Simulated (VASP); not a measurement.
Here is a VASP 6.6.1 calculation.

File INCAR:

```
ALGO = Normal
EDIFF = 1E-6
ENCUT = 500
GGA = CA
GGA_COMPAT = False
ISIF = 2
ISMEAR = 0
LASPH = True
LCHARG = False
LREAL = False
LWAVE = False
NBANDS = 11
NELM = 120
PREC = Accurate
SIGMA = 0.05
```

Contents of KPOINTS:

```
k-points
0
Gamma
  12 12 12
```

Contents of POSCAR:

```
Sr
1.0
    0.0000000000      2.9245109935      2.9245109935
    2.9245109935      0.0000000000      2.9245109935
    2.9245109935      2.9245109935      0.0000000000
Sr
1
Direct
    0.0000000000      0.0000000000      0.0000000000
```

Potentials or basis: VASP PAW LDA potentials, release 64 (Sr_sv).

The run is started by

```sh
$ cat potpaw_LDA.64/Sr_sv/POTCAR > POTCAR
$ mpirun -np 1 vasp_std > vasp.out
```

**Question.** Predict the pressure.

**Answer.** -0.4 GPa.

Cost: the LDA single point behind this took 31 s (wall time) on one MPI rank of Intel Xeon 8481C. The host was shared with other jobs, which can slow a run.
